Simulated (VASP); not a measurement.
Si: single point with r2SCAN

Si:

```
CELL_PARAMETERS angstrom
0.00000 2.72199 2.72199
2.72199 0.00000 2.72199
2.72199 2.72199 0.00000
ATOMIC_POSITIONS crystal
Si 0.00000 0.00000 0.00000
Si 0.25000 0.25000 0.25000
```

```yaml
Program: VASP 6.6.1
Task: single point
Functional: r2SCAN
Potentials_or_basis: VASP PAW PBE potentials, release 64 (Si)
Cutoff: 550 eV
k_mesh: 8 × 8 × 8
Occupations: gaussian, width 0.02 eV
Spin: no spin polarisation
Dipole_correction: no
Further_INCAR_settings: ALGO = Normal; EDIFF = 1e-06; NBANDS = 11
```

```yaml
Pressure: -0.2 GPa
Band_gap_on_the_k_mesh: 0.83 eV (least direct gap 2.75 eV)
```

Levels at points of the mesh, in eV from the valence-band top:
| k point | band 1 | band 2 | band 3 | band 4 | band 5 | band 6 | band 7 | band 8 |
| --- | --- | --- | --- | --- | --- | --- | --- | --- |
| (0.00, 0.00, 0.00) | -12.47 | 0.00 | 0.00 | 0.00 | 2.75 | 2.75 | 2.75 | 3.90 |
| (0.50, 0.00, 0.00) | -10.04 | -7.23 | -1.27 | -1.27 | 1.86 | 3.59 | 3.59 | 8.33 |
| (0.50, 0.50, 0.00) | -8.13 | -8.13 | -2.99 | -2.99 | 0.93 | 0.93 | 10.82 | 10.82 |

Run time: 40 s on 1 thread of Intel(R) Xeon(R) Platinum 8375C CPU @ 2.90GHz (Ice Lake) (shared host), peak memory 0.16 GiB.

Caveat: the PAW data sets were made with another functional, which shifts forces and pressure a little. A k mesh can miss the band edges.
